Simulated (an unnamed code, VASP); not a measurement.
## One calculation of Y, two programs

```
CELL_PARAMETERS angstrom
5.91949 0.00000 0.00000
-2.95975 5.12643 0.00000
0.00000 0.00000 3.69996
ATOMIC_POSITIONS crystal
Y 0.00000 0.00000 0.00000
Y 0.33333 0.66667 0.50000
Y 0.66667 0.33333 0.50000
```

Alike in both runs: task single point; functional BLYP; k mesh 7 × 7 × 10; occupations fermi-dirac, width 0.1 eV; no spin polarisation.

```csv
,VASP,unnamed code
version,VASP 6.6.1,unnamed code
potentials or method,"VASP PAW PBE potentials, release 64 (Y_sv)","plane waves (420 eV) with PAW, scalar-relativistic"
plane-wave cutoff (eV),520,420
valence electrons in the cell,33,33
```

```tsv
	VASP	unnamed code	unnamed code less VASP
pressure (GPa)	-3.5	-3.5	+0.02
traceless stress, the component that is largest in VASP (GPa)	0.15	0.16	+0.002
```

VASP's potentials were made for PBE, not for BLYP. The functional is the same, so the differences come from potentials, cutoffs and numerics.

Time and hardware:

|  | VASP | unnamed code |
| --- | --- | --- |
| wall time | not given | 1.6 s |
| run on | 1 core | 2 threads |
| processor | AMD EPYC 7571 | Intel Xeon 6975P-C (Granite Rapids) |
| launch command | `mpirun -np 1 vasp_std > vasp.out` | not recorded |

Each time is that of a single run on a host shared with other jobs, which can slow it. A run may also have computed things that aren't shown. The unnamed code was a development build.
